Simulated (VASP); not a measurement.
Write the native input for VASP 6.6.1 that does the following.

```yaml
Task: single point
Functional: PBE
Potentials_or_basis: VASP PAW PBE potentials, release 64 (Zn, F, I)
Cutoff: 520 eV
k_mesh: 12 × 12 × 1
Occupations: gaussian, width 0.01 eV
Spin: no spin polarisation
Dipole_correction: yes
Further_INCAR_settings: ALGO = Normal; EDIFF = 1e-06; NBANDS = 20
```

The structure of ZnIF lies in POSCAR:

```
ZnIF
1.0
    3.6172058955      0.0000000000      0.0000000000
   -1.8086029478      3.1325921962      0.0000000000
    0.0000000000      0.0000000000     29.2390839184
Zn F I
1 1 1
Direct
    0.3333333333      0.6666666667      0.3177056689
    0.6666666667      0.3333333333      0.3515666763
    0.6666666667      0.3333333333      0.2541491983
```

One way to write it, as run:

INCAR

```
PREC = Accurate ; ENCUT = 520
EDIFF = 1E-6 ; ISMEAR = 0
SIGMA = 0.01 ; LREAL = False
LASPH = True ; NELM = 100
ALGO = Normal ; ISIF = 2
LWAVE = False ; LCHARG = False
LDIPOL = True ; IDIPOL = 3
DIPOL = 0.5 0.5 0.308 ; GGA = PE
NBANDS = 20
```

KPOINTS

```
regular mesh
0
Gamma
  12 12 1
```

Potentials or basis: VASP PAW PBE potentials, release 64 (Zn, F, I).

Run with:

```sh
$ cat potpaw_PBE.64/Zn/POTCAR potpaw_PBE.64/F/POTCAR potpaw_PBE.64/I/POTCAR > POTCAR
$ mpirun -np 1 vasp_std > vasp.out
```

It gave:

```yaml
Largest_force: 0.199 eV/Å
Band_gap_on_the_k_mesh: 0.24 eV
```

Caveat: semilocal functionals underestimate gaps, and a narrow one can read as zero; spin-orbit coupling is left out, which moves the levels of the heavy elements.

Wall time 5.9 min on 1 thread of Oxide Virtual Turin-like Processor, with other jobs on the host, peak memory 0.47 GiB.
